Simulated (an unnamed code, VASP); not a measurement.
**Two plane-wave programs on InSe**

Contents of INCAR:

```
PREC     = Accurate       # precision mode
ENCUT    = 520            # plane-wave cutoff, eV
EDIFF    = 1E-7           # SCF threshold, eV
ISMEAR   = 0              # smearing method
SIGMA    = 0.01           # smearing width, eV
LREAL    = False          # projectors in reciprocal space
LASPH    = True           # aspherical terms in the spheres
NELM     = 80             # most SCF steps
ALGO     = Normal         # electronic algorithm
ISIF     = 2              # what is computed and relaxed
LWAVE    = False          # write WAVECAR
LCHARG   = True           # write CHGCAR
GGA      = PS             # functional
IVDW     = 12             # dispersion correction
LELF     = True           # ELF
LVHAR    = True         
NBANDS   = 27             # bands
```

The input KPOINTS:

```
regular mesh
0
Gamma
  12 12 12
```

Contents of POSCAR:

```
InSe
1.0
    1.9805004370      1.1434424605      8.0609292699
   -1.9805004370      1.1434424605      8.0609292699
    0.0000000000     -2.2868849209      8.0609292699
In Se
2 2
Direct
   -0.0007160142     -0.0007160142     -0.0007160142
    0.1129541836      0.1129541836      0.1129541836
    0.6126324648      0.6126324648      0.6126324648
    0.8328293658      0.8328293658      0.8328293658
```

Input for the unnamed code:

```yaml
crystal:
  lattice:
    - [1.980500437, 1.1434424605, 8.0609292699]
    - [-1.980500437, 1.1434424605, 8.0609292699]
    - [0.0, -2.2868849209, 8.0609292699]
  atoms:
    - { symbol: In, position: [-0.0007160142, -0.0007160142, -0.0007160142] }
    - { symbol: In, position: [0.1129541836, 0.1129541836, 0.1129541836] }
    - { symbol: Se, position: [0.6126324648, 0.6126324648, 0.6126324648] }
    - { symbol: Se, position: [0.8328293658, 0.8328293658, 0.8328293658] }
basis:
  ecutwfc: 420
kpoints:
  mp_grid: { grid: [12, 12, 12] }
  band_path: { path: [VBM, CBM], npoints: 2 }
hamiltonian:
  xc: pbesol
  dispersion: d3bj
scf:
  occupations: { method: gaussian, width: 0.01 }
output:
  forces: false
  stress: false
  eigenvalues: true
checkpoint:
  read: start.run
  write: ck
  compress: false
  write_wavefunctions: false
  write_every: 100000
```

Alike in both runs: task single point; functional PBEsol; dispersion D3(BJ); k mesh 12 × 12 × 12; occupations gaussian, width 0.01 eV; no spin polarisation.

|  | VASP | unnamed code |
| --- | --- | --- |
| version | VASP 6.6.1 | unnamed code |
| potentials or method | VASP PAW PBE potentials, release 64 (In_d, Se) | scalar-relativistic, plane waves, PAW |
| plane-wave cutoff (eV) | 520 | 420 |
| valence electrons in the cell | 38 | 58 |

|  | VASP | unnamed code | unnamed code less VASP |
| --- | --- | --- | --- |
| gap on the k mesh at the Fermi level (eV) | 0.33 | 0.34 | +0.013 |
| least direct gap on the mesh (eV) | 0.33 | 0.34 | +0.013 |

VASP's potentials were made for PBE, not for PBEsol. VASP's potentials hold 38 valence electrons a cell and the unnamed code's 58, so a difference there can come from the potentials and not from the codes.

How long it took:

- unnamed code: 58 s of wall time on 1 thread of an Intel Xeon Platinum 8488C (Sapphire Rapids), started by `dft run input.yaml --threads 1 --pin off --max-ram 2560MiB --backend cpu --events-out ev --progress --plain --runs-dir out`.

Each time is that of a single run on a shared host, so it is rough. A run may also have computed things that aren't shown. The unnamed code was a development build. These times show the scale of the cost.
